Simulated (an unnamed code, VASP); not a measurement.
**GaSi3S2: VASP beside the unnamed code**

```xyz
6
Lattice="5.3840 0.0000 0.0000 -2.6920 4.6626 0.0000 0.0000 0.0000 4.5615" Properties=species:S:1:pos:R:3 pbc="T T T"
Ga    0.0000    0.0000    0.0000
Si    2.6920    0.0000    2.2808
Si   -1.3460    2.3313    2.2808
Si    1.3460    2.3313    2.2808
S     0.0000    3.1084    2.2808
S     2.6920    1.5542    2.2808
```

Alike in both runs: task relaxation of cell and atoms; functional PBE; k mesh 6 × 6 × 4; occupations gaussian, width 0.1 eV; no spin polarisation.

|  | VASP | unnamed code |
| --- | --- | --- |
| version | VASP 6.6.1 | unnamed code |
| potentials or method | VASP PAW PBE potentials, release 64 (Ga_d, Si, S), cutoff 600 eV | scalar-relativistic, plane waves, PAW |
| valence electrons in the cell | 37 | 37 |

```tsv
	VASP	unnamed code	unnamed code less VASP
gap on the k mesh at the Fermi level, each at its own relaxed structure (eV)	none	none	-
relaxed volume (Å³/atom)	23.68	23.78	+0.102
relaxed cell length with the largest relative difference (Å)	8.114	8.131	+0.0162
```

A gap of «none» marks a metal or a gap that the smearing closes.

Noted on VASP's run: the volume moved by over 15 %.

Time and hardware:

- unnamed code: 130 s of wall time on 1 thread of an Intel Xeon Platinum 8259CL (Skylake/Cascade Lake), started by `dft run input.yaml --threads 1 --pin off --max-ram 2560MiB --backend cpu --events-out ev --progress --plain --runs-dir out`.

Each run was timed once on a shared host, so it is rough. The unnamed code's time covers its whole relaxation, of 24 steps. The unnamed code was a development build. These times show the scale of the cost.
